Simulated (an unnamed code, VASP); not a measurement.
**SnO2: VASP beside the unnamed code**

```
Sn O
1.0
    -1.98611    1.98611    5.09017
     1.98611   -1.98611    5.09017
     1.98611    1.98611   -5.09017
Sn O
2 4
Direct
  0.75000 0.25000 0.50000
  0.00000 0.00000 0.00000
  0.79700 0.79700 0.00000
  0.95300 0.45300 0.50000
  0.20300 0.20300 0.00000
  0.54700 0.04700 0.50000
```

Alike in both runs: functional LDA; k mesh 10 × 10 × 10; occupations gaussian, width 0.02 eV; no spin polarisation.

The unnamed code relaxed the structure, and its values are those at the end. VASP's run is a single point on that final structure, the one shown.

|  | VASP | unnamed code |
| --- | --- | --- |
| version | VASP 6.6.1 | unnamed code |
| potentials or method | VASP PAW LDA potentials, release 64 (Sn_d, O) | scalar-relativistic, plane waves, PAW |
| plane-wave cutoff (eV) | 520 | 420 |
| valence electrons in the cell | 52 | 52 |

The unnamed code gave:

* gap on the k mesh at the Fermi level (eV): 1.73
* least direct gap on the mesh (eV): 2.13
* pressure (GPa): 0.0
* rms of the force components (eV/Å): 0.000

Task: Which values does VASP return?

Result: gap on the k mesh at the Fermi level (eV): 1.77; least direct gap on the mesh (eV): 2.16; pressure (GPa): 0.9; rms of the force components (eV/Å): 0.018.

LDA's correlation is that of Perdew and Zunger in VASP and of Perdew and Wang (1992) in the unnamed code.

Time and hardware:

|  | VASP | unnamed code |
| --- | --- | --- |
| wall time | not given | 253 s |
| run on | 1 core | 1 thread |
| processor | Intel Xeon Platinum 8259CL (Skylake/Cascade Lake) | AMD EPYC (Zen 3) |
| launch command | `mpirun -np 1 vasp_std > vasp.out` | `dft run input.yaml --threads 1 --pin off --max-ram 2560MiB --backend cpu --events-out ev --progress --plain --runs-dir out` |

Each time is that of a single run on a shared host, so it is rough. The unnamed code's time covers its whole relaxation, of 6 steps. The unnamed code was a development build. These times show the scale of the cost.
